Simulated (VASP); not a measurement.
A run of VASP 6.6.1:

INCAR

```
ALGO = Normal
EDIFF = 1E-6
ENCUT = 520
GGA = CA
ISIF = 2
ISMEAR = 0
LASPH = T
LCHARG = T
LELF = T
LREAL = F
LVHAR = T
LWAVE = F
NBANDS = 37
NELM = 60
PREC = Accurate
SIGMA = 0.01
```

KPOINTS

```
k-points
0
Gamma
  3 3 3
```

POSCAR

```
MoCl6
1.0
    6.1734760000      0.0000000000      0.0000000000
   -3.0867380000      5.3463870000      0.0000000000
    0.0000000000      0.0000000000      5.6659190000
Mo Cl
1 6
Direct
    0.0000000000      0.0000000000      0.5000000000
    0.3036070000      0.3036070000      0.2662880000
    0.0000000000      0.6963930000      0.2662880000
    0.6991986330      0.0056112661      0.2662880000
    0.0000000000      0.3036070000      0.7337120000
    0.3036070000      0.0000000000      0.7337120000
    0.6963930000      0.6963930000      0.7337120000
```

Potentials or basis: VASP PAW LDA potentials, release 64 (Mo_sv, Cl).

Launch:

```sh
$ cat potpaw_LDA.64/Mo_sv/POTCAR potpaw_LDA.64/Cl/POTCAR > POTCAR
$ mpirun -np 1 vasp_std > vasp.out
```

Hardware: 1 thread of AMD EPYC 7R43 64-Core Processor (Zen 3) (shared host).

Q: How long does it take, and how much memory?

A: It took 2.2 min on 1 thread of AMD EPYC 7R43 64-Core Processor (Zen 3) (shared host), peak memory 0.23 GiB. Counts: scf iterations 14, k points 14.
